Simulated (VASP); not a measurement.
# CSO in VASP: further runs

Runs on CSO. Level: LDA. Tasks: single point.

Everything below comes from runs of VASP 6.6.1. Logs are shortened: lines on timing, memory, paths and dates and some standing lists are left out, and cuts for length are marked.

## (1) The cell of the first run

The cell holds an amorphous packing of atoms, 30 atoms: a = 9.073 Å, b = 9.073 Å, c = 9.073 Å, α = 90.00°, β = 90.00°, γ = 90.00°.

## (2) Single point, LDA

INCAR reads:

```
SYSTEM = CSO
PREC     = Accurate       ! precision mode
ENCUT    = 520            ! plane-wave cutoff, eV
EDIFF    = 1E-6           ! SCF threshold, eV
ISMEAR   = -1             ! smearing method
SIGMA    = 0.02           ! smearing width, eV
LREAL    = Auto         
LASPH    = .TRUE.         ! aspherical terms in the spheres
NELM     = 80             ! most SCF steps
ALGO     = Normal         ! electronic algorithm
ISIF     = 2              ! what is computed and relaxed
LWAVE    = .FALSE.        ! write WAVECAR
LCHARG   = .FALSE.        ! write CHGCAR
GGA      = CA             ! functional
NBANDS   = 101            ! bands
```

KPOINTS reads:

```
regular mesh
0
G
  1 1 1
  0 0 0
```

POSCAR reads:

```
CSO
1.0
    9.0734730000      0.0000000000      0.0000000000
    0.0000000000      9.0734730000      0.0000000000
    0.0000000000      0.0000000000      9.0734730000
O C S
10 10 10
Direct
    0.4021607831      0.8923790989      0.9180951361
    0.0737529846      0.4429248287      0.0772118773
    0.6056456471      0.3596236485      0.8737834177
    0.8774021011      0.8566606388      0.2128256069
    0.2853806390      0.2277557247      0.9000982564
    0.3746634973      0.3318173269      0.2337509829
    0.9532129172      0.8954433897      0.7870130184
    1.1099732596      0.5555243503      0.7715537880
    0.3856476112      0.9569552811      0.3506820902
    0.8123446455      0.1280568388      0.4026937470
    0.4089030637      0.8244684057      0.8100395677
    0.1423331948      0.5470690426      0.1055729153
    0.6123915354      0.2535809839      0.8022839882
    0.8819666438      0.7657105671      0.3025959247
    0.2130253673      0.1596169595      0.9807098574
    0.4466093469      0.3771536477      0.3291270207
    0.8736185810      0.8016317827      0.8218017350
    1.0401042528      0.4600662343      0.7232937513
    0.2757885727      0.9755761490      0.4136523734
    0.7873209561      0.1815898065      0.2889450139
    0.4193484677      0.7329864199      0.6652605024
    0.2326933087      0.6884388251      0.1417707694
    0.6254774377      0.1132323993      0.7050231815
    0.8873948045      0.6418200959      0.4213065031
    0.1144832090      0.0670430731      1.0861775794
    0.5426188287      0.4386927987      0.4574896330
    0.7655403580      0.6756916407      0.8655981277
    0.9458276102      0.3324386021      0.6574838073
    0.1287769244      0.9995719374      0.4984418517
    0.7534672508      0.2544741024      0.1376692758
```

Potentials or basis: VASP PAW LDA potentials, release 64 (O, C, S).

Launch:

```bash
$ cat potpaw_LDA.64/O/POTCAR potpaw_LDA.64/C/POTCAR potpaw_LDA.64/S/POTCAR > POTCAR
$ mpirun -np 1 vasp_gam > vasp.out
```

OUTCAR:

```text
SYSTEM = CSO
   PREC = Accurate
   ENCUT = 520
   EDIFF = 1E-6
   ISMEAR = -1
   LREAL = Auto
   LASPH = .TRUE.
   NELM = 80
   ISIF = 2
   GGA = CA

 ion  position               nearest neighbor table
   1  0.402  0.892  0.918-  11 1.16
   2  0.074  0.443  0.077-  12 1.16
   3  0.606  0.360  0.874-  13 1.16
   4  0.877  0.857  0.213-  14 1.16
   5  0.285  0.228  0.900-  15 1.16
   6  0.375  0.332  0.234-  16 1.16
   7  0.953  0.895  0.787-  17 1.16
   8  0.110  0.556  0.772-  18 1.16
   9  0.386  0.957  0.351-  19 1.16
  10  0.812  0.128  0.403-  20 1.16
  11  0.409  0.824  0.810-   1 1.16  21 1.56
  12  0.142  0.547  0.106-   2 1.16  22 1.56
  13  0.612  0.254  0.802-   3 1.16  23 1.55
  14  0.882  0.766  0.303-   4 1.16  24 1.56
  15  0.213  0.160  0.981-   5 1.16  25 1.56
  16  0.447  0.377  0.329-   6 1.16  26 1.56
  17  0.874  0.802  0.822-   7 1.16  27 1.56
  18  0.040  0.460  0.723-   8 1.16  28 1.56
  19  0.276  0.976  0.414-   9 1.16  29 1.56
  20  0.787  0.182  0.289-  10 1.16  30 1.55
  21  0.419  0.733  0.665-  11 1.56
  22  0.233  0.688  0.142-  12 1.56
  23  0.625  0.113  0.705-  13 1.55
  24  0.887  0.642  0.421-  14 1.56
  25  0.114  0.067  0.086-  15 1.56
  26  0.543  0.439  0.457-  16 1.56
  27  0.766  0.676  0.866-  17 1.56
  28  0.946  0.332  0.657-  18 1.56
  29  0.129  1.000  0.498-  19 1.56
  30  0.753  0.254  0.138-  20 1.55

  LATTYP: Found a simple cubic cell.
 ALAT       =     9.0734730000

  Lattice vectors:

 A1 = (   9.0734730000,   0.0000000000,   0.0000000000)
 A2 = (   0.0000000000,   9.0734730000,   0.0000000000)
 A3 = (   0.0000000000,   0.0000000000,   9.0734730000)

Analysis of symmetry for initial positions (statically):
=====================================================================
 Subroutine PRICEL returns:
 Original cell was already a primitive cell.

 Routine SETGRP: Setting up the symmetry group for a
 simple cubic supercell.

 Subroutine GETGRP returns: Found  1 space group operations
 (whereof  1 operations were pure point group operations)
 out of a pool of 48 trial point group operations.

The static configuration has the point symmetry C_1 .

Analysis of symmetry for dynamics (positions and initial velocities):
=====================================================================
 Subroutine PRICEL returns:
 Original cell was already a primitive cell.

 Routine SETGRP: Setting up the symmetry group for a
 simple cubic supercell.

 Subroutine GETGRP returns: Found  1 space group operations
 (whereof  1 operations were pure point group operations)
 out of a pool of 48 trial point group operations.

The dynamic configuration has the point symmetry C_1 .

 Subroutine INISYM returns: Found  1 space group operations
 (whereof  1 operations are pure point group operations),
 and found     1 'primitive' translations

----------------------------------------------------------------------------------------

                                     Primitive cell

  volume of cell :     747.0001

  direct lattice vectors                    reciprocal lattice vectors
     9.073473000  0.000000000  0.000000000     0.110211382  0.000000000  0.000000000
     0.000000000  9.073473000  0.000000000     0.000000000  0.110211382  0.000000000
     0.000000000  0.000000000  9.073473000     0.000000000  0.000000000  0.110211382

  length of vectors
     9.073473000  9.073473000  9.073473000     0.110211382  0.110211382  0.110211382

  position of ions in fractional coordinates (direct lattice)
     0.402160783  0.892379099  0.918095136
     0.073752985  0.442924829  0.077211877
     0.605645647  0.359623648  0.873783418
     0.877402101  0.856660639  0.212825607
     0.285380639  0.227755725  0.900098256
     0.374663497  0.331817327  0.233750983
[... 22 lines left out ...]
     0.128776924  0.999571937  0.498441852
     0.753467251  0.254474102  0.137669276

  ion indices of the primitive-cell ions
   primitive index   ion index
                 1           1
                 2           2
                 3           3
                 4           4
                 5           5
                 6           6
[... 22 lines left out ...]
                29          29
                30          30

----------------------------------------------------------------------------------------

 KPOINTS: regular mesh

Automatic generation of k-mesh.
 Grid dimensions read from file:
 generate k-points for:    1    1    1

 Generating k-lattice:

  Cartesian coordinates                     Fractional coordinates (reciprocal lattice)
     0.110211382  0.000000000  0.000000000     1.000000000  0.000000000  0.000000000
     0.000000000  0.110211382  0.000000000     0.000000000  1.000000000  0.000000000
     0.000000000  0.000000000  0.110211382     0.000000000  0.000000000  1.000000000

  Length of vectors
     0.110211382  0.110211382  0.110211382

  Shift w.r.t. Gamma in fractional coordinates (k-lattice)
     0.000000000  0.000000000  0.000000000

 Subroutine IBZKPT returns following result:
 ===========================================

 Found      1 irreducible k-points:

 Following reciprocal coordinates:
            Coordinates               Weight
  0.000000  0.000000  0.000000      1.000000
   k-points           NKPTS =      1   k-points in BZ     NKDIM =      1   number of bands    NBANDS=    101
   number of dos      NEDOS =    301   number of ions     NIONS =     30
   total plane-waves  NPLWV = 343000
   dimension x,y,z NGX =    70 NGY =   70 NGZ =   70
   dimension x,y,z NGXF=   140 NGYF=  140 NGZF=  140
   ions per type =              10  10  10
   NGX,Y,Z   is equivalent  to a cutoff of  12.83, 12.83, 12.83 a.u.
   NGXF,Y,Z  is equivalent  to a cutoff of  25.65, 25.65, 25.65 a.u.
 SYSTEM =  CSO
   PREC   = accura    normal or accurate (medium, high low for compatibility)
   ISTART =      0    job   : 0-new  1-cont  2-samecut
   ICHARG =      2    charge: 1-file 2-atom 10-const
   ISPIN  =      1    spin polarized calculation?
   LNONCOLLINEAR =      F non collinear calculations
   LSORBIT =      F    spin-orbit coupling
   LASPH  =      T    aspherical Exc in radial PAW
   ENCUT  =  520.0 eV  38.22 Ry    6.18 a.u.  16.87 16.87 16.87*2*pi/ulx,y,z
   NELM   =     80;   NELMIN=  2; NELMDL= -5     # of ELM steps
   EDIFF  = 0.1E-05   stopping-criterion for ELM
   LREAL  =      T    real-space projection
   EDIFFG = 0.1E-04   stopping-criterion for IOM
   NSW    =      0    number of steps for IOM
   IBRION =     -1    ionic relax: 0-MD 1-quasi-New 2-CG
   NFREE  =      0    steps in history (QN), initial steepest desc. (CG)
   ISIF   =      2    stress and relaxation
   ISYM   =      2    0-nonsym 1-usesym 2-fastsym
   POTIM  = 0.5000    time-step for ionic-motion
   TEBEG  =    0.0;   TEEND  =   0.0 temperature during run
   PSTRESS=    0.0 pullay stress
   NELECT =     160.0000    total number of electrons
   NUPDOWN=      -1.0000    fix difference up-down
   EMIN   =  10.00;   EMAX   =-10.00  energy-range for DOS
   EFERMI =   0.00;   METHOD = LEGACY
   ISMEAR =    -1;   SIGMA  =   0.02  broadening in eV -4-tet -1-fermi 0-gaus
   EFERMI_NEDOS =   21; number of points for ismear=-14 and -15
   IALGO  =     38    algorithm
   IMIX   =      4    mixing-type and parameters
     AMIX     =   0.40;   BMIX     =  1.00
     AMIX_MAG =   1.60;   BMIX_MAG =  1.00
  volume/ion in A,a.u.               =      24.90       168.03
  Fermi-wavevector in a.u.,A,eV,Ry     =   0.979508  1.851002 13.053915  0.959436
  Thomas-Fermi vector in A             =   2.110366
   LORBIT       =      0    0 simple, 1 ext, 2 COOP (PROOUT), +10 PAW based schemes
   GGA     = CA    functional components
   LHFCALC =     F    Hartree Fock is set to
   AEXX    =    0.0000 exact exchange contribution
   IVDW    =     0    specifies the selected vdW correction
   LEPSILON=     F    determine dielectric tensor
   LRPA    =     F    only Hartree local field effects (RPA)
 non-spin polarized calculation
  energy-cutoff  :      520.00
  volume of cell :      747.00
 maximum number of plane-waves:     10003
 NGX is ok and might be reduce to    70
   NGX = 33   NGY = 33   NGZ = 33

 number of electron     160.0000012 magnetization

 Free energy of the ion-electron system (eV)
  ---------------------------------------------------
  ext. energy  EPLUGINS =         0.00000000
  ---------------------------------------------------
  free energy    TOTEN  =      -214.09323516 eV

  energy without entropy =     -214.09323516  energy(sigma->0) =     -214.09323516

 E-fermi :  -1.8921     XC(G=0):  -7.1984

 val. band max:       -2.3806116520   @ k =   0.0000   0.0000   0.0000
 cond. band min:       1.9758526877   @ k =   0.0000   0.0000   0.0000
 fundamental gap:      4.3564643397
 Fermi energy:        -1.8920534005

 k-point     1 :       0.0000    0.0000    0.0000
  band No.  band energies     occupation
      1     -24.0955      2.00000
      2     -24.0832      2.00000
      3     -24.0698      2.00000
      4     -24.0512      2.00000
      5     -23.9482      2.00000
      6     -23.9341      2.00000
[... 84 lines left out ...]
     91       2.5563      0.00000
     92       2.5807      0.00000
 [bands above 92 left out]

------------------------ aborting loop because EDIFF is reached ----------------------------------------

  FORCE on cell =-STRESS in cart. coord.  units (eV):
  Direction    XX          YY          ZZ          XY          YZ          ZX
  --------------------------------------------------------------------------------------
  -------------------------------------------------------------------------------------
  Total       -1.0335527     -1.3896578     -0.8876769      0.6460450     -0.0579893     -0.2863009
  in kB       -2.2167798     -2.9805595     -1.9039032      1.3856473     -0.1243763     -0.6140626
  external PRESSURE =      -2.3670808 kB  Pullay stress =       0.0000000 kB

 VOLUME and BASIS-vectors are now :
 -----------------------------------------------------------------------------
  energy-cutoff  :      520.00
  volume of cell :      747.00
      direct lattice vectors                 reciprocal lattice vectors
     9.073473000  0.000000000  0.000000000     0.110211382  0.000000000  0.000000000
     0.000000000  9.073473000  0.000000000     0.000000000  0.110211382  0.000000000
     0.000000000  0.000000000  9.073473000     0.000000000  0.000000000  0.110211382

 POSITION                                       TOTAL-FORCE (eV/Angst)
 -----------------------------------------------------------------------------------
      3.64900      8.09698      8.33031        -0.044096      0.461281      0.712587
      0.66920      4.01887      0.70058        -0.464869     -0.696931     -0.188750
      5.49531      3.26304      7.92825        -0.049587      0.668933      0.393203
      7.96108      7.77289      1.93107        -0.029523      0.610755     -0.605013
      2.58939      2.06654      8.16702         0.494065      0.457747     -0.524334
      3.39950      3.01074      2.12093        -0.483704     -0.304537     -0.629001
[... 22 lines left out ...]
      1.16845      9.06959      4.52260         0.282267     -0.048467     -0.166100
      6.83656      2.30896      1.24914         0.078628     -0.174069      0.404618
 -----------------------------------------------------------------------------------
    total drift:                                0.002172     -0.012322      0.010034

  FREE ENERGIE OF THE ION-ELECTRON SYSTEM (eV)
  ---------------------------------------------------
  free  energy   TOTEN  =      -214.0932351644 eV

  energy  without entropy=     -214.0932351643  energy(sigma->0) =     -214.09323516
```

Run time: 2 min. Hardware: 1 thread of Intel Xeon Platinum 8175M at 2.50GHz (Skylake/Cascade Lake), shared host; peak memory 0.5 GiB.

Results:

```yaml
Free_energy: -214.0932 eV
Pressure: -0.2 GPa
Largest_force: 1.221 eV/Å
Band_gap_on_the_k_mesh: 4.36 eV
```

Forces on the atoms (eV/Å):
```
O   -0.044  0.461  0.713
O   -0.465 -0.697 -0.189
O   -0.050  0.669  0.393
O   -0.030  0.611 -0.605
O    0.494  0.458 -0.524
O   -0.484 -0.305 -0.629
O    0.532  0.620 -0.233
O    0.488  0.665  0.321
O    0.734 -0.122 -0.423
O    0.160 -0.336  0.726
C    0.084 -0.622 -1.025
C    0.615  0.953  0.251
C    0.065 -0.931 -0.663
C    0.051 -0.861  0.844
C   -0.693 -0.653  0.764
C    0.656  0.432  0.883
C   -0.722 -0.850  0.288
C   -0.642 -0.898 -0.428
C   -1.022  0.167  0.580
C   -0.219  0.495 -1.039
S   -0.033  0.198  0.287
S   -0.182 -0.267 -0.070
S   -0.037  0.265  0.192
S   -0.021  0.255 -0.229
S    0.196  0.181 -0.205
S   -0.183 -0.123 -0.260
S    0.211  0.224 -0.077
S    0.176  0.236  0.122
S    0.282 -0.048 -0.166
S    0.079 -0.174  0.405
```

Levels at points of the mesh, in eV from the valence-band top:
```csv
k point,band 76,band 77,band 78,band 79,band 80,band 81,band 82,band 83,band 84,band 85
"(0.00, 0.00, 0.00)",-0.31,-0.28,-0.21,-0.12,0.00,4.36,4.47,4.49,4.56,4.58
```

Caveat: the k points lie up to 0.69 Å⁻¹ apart.

## (3) Single point, LDA

INCAR reads:

```
PREC     = Accurate       # precision mode
ENCUT    = 520            # plane-wave cutoff, eV
EDIFF    = 1E-6           # SCF threshold, eV
ISMEAR   = -1             # smearing method
SIGMA    = 0.02           # smearing width, eV
LREAL    = Auto         
LASPH    = T              # aspherical terms in the spheres
NELM     = 80             # most SCF steps
ALGO     = Normal         # electronic algorithm
ISIF     = 2              # what is computed and relaxed
LWAVE    = F              # write WAVECAR
LCHARG   = F              # write CHGCAR
GGA      = CA             # functional
NBANDS   = 101            # bands
```

KPOINTS reads:

```
Automatic mesh
0
Gamma
  1 1 1
```

POSCAR reads:

```
CSO
1.0
    9.0734730000      0.0000000000      0.0000000000
    0.0000000000      9.0734730000      0.0000000000
    0.0000000000      0.0000000000      9.0734730000
O C S
10 10 10
Direct
    0.4391592944      0.9267454700      0.9109191155
    0.1175183968      0.4330425626      0.1280215415
    0.6371981269      0.3288707643      0.9133988716
    0.9499780294      0.8529699708      0.2422666602
    0.2731919740      0.1850008260      0.8971206505
    0.4047402797      0.4286781919      0.2222743155
    0.9297211773      0.8712099546      0.7395624586
    1.1230870473      0.5670375610      0.7758771090
    0.3444656748      0.9390671025      0.3236798082
    0.7499664131      0.1226542472      0.4391041887
    0.4143837757      0.8655450895      0.7963213204
    0.1609747447      0.5576585724      0.1144765626
    0.6295163936      0.2416274342      0.8190248651
    0.9363779448      0.7525894440      0.3207151220
    0.1931234049      0.1325622504      0.9815425692
    0.4660178082      0.4251404065      0.3322873171
    0.8685097757      0.7810901074      0.8070448879
    1.0933850798      0.4448792651      0.7499002863
    0.2330970732      0.9604921952      0.3890902635
    0.7572183220      0.1660444683      0.3187533594
    0.3770110960      0.8020853757      0.6448137334
    0.2509954017      0.6974947741      0.0841243480
    0.6523301497      0.1085582114      0.7133321497
    0.9324764619      0.6199059610      0.4189906114
    0.0734118016      0.0632172488      1.0877973627
    0.5280998797      0.4115623643      0.4865391675
    0.7562153984      0.6820100749      0.9034578050
    1.0071556944      0.3102119773      0.7081522147
    0.0997633431      0.9947018082      0.4950474862
    0.7498231383      0.2034391903      0.1466803285
```

Potentials or basis: VASP PAW LDA potentials, release 64 (O, C, S).

Launch:

```bash
$ cat potpaw_LDA.64/O/POTCAR potpaw_LDA.64/C/POTCAR potpaw_LDA.64/S/POTCAR > POTCAR
$ mpirun -np 1 vasp_gam > vasp.out
```

It took 2.1 min on 1 thread of Intel Xeon Platinum 8175M at 2.50GHz (Skylake/Cascade Lake), shared host; peak memory 0.5 GiB.

Results (log left out):

- Free energy: -212.2356 eV
- Pressure: 0.3 GPa
- Largest force: 3.625 eV/Å
- Band gap on the k mesh: 3.74 eV

Forces in eV/Å, atoms in the order of the input:
```
O   -0.411 -1.529 -1.931
O    0.047  2.828 -0.110
O   -0.651  0.998 -0.181
O   -0.591  0.523 -0.544
O    0.891  0.481 -0.595
O   -0.825  0.154 -2.664
O    0.624 -0.087 -0.252
O    1.309  0.726  0.406
O   -1.666  0.111  0.625
O    0.493 -0.005  0.583
C    0.436  1.748  2.598
C   -0.055 -3.622 -0.136
C    0.976 -1.427  0.077
C    0.360  1.157 -1.092
C   -1.876 -0.812  1.375
C   -0.042 -0.271  0.891
C   -2.551 -0.998  1.772
C   -0.582  2.210  0.223
C    0.786  0.467  0.360
C   -0.527 -0.037 -3.126
S    0.102 -0.564 -0.369
S   -0.231  0.909  0.093
S   -0.475  0.708  0.215
S   -0.273 -2.156  1.672
S    1.403  0.629 -1.091
S    1.105  0.014  1.839
S    1.935  1.046 -1.475
S   -0.972 -2.914 -0.710
S    1.031 -0.188 -0.932
S    0.233 -0.100  2.479
```

Stress tensor (GPa, compression positive):
```
-0.63  0.25  1.41
 0.25  0.76 -0.43
 1.41 -0.43  0.69
```

Levels at points of the mesh, in eV from the valence-band top:
| k point | band 77 | band 78 | band 79 | band 80 | band 81 | band 82 | band 83 | band 84 |
| --- | --- | --- | --- | --- | --- | --- | --- | --- |
| (0.00, 0.00, 0.00) | -0.49 | -0.46 | -0.25 | 0.00 | 3.74 | 3.99 | 4.10 | 4.15 |

Caveat: the k points lie up to 0.69 Å⁻¹ apart.

(Continued in part 2 of 2.)
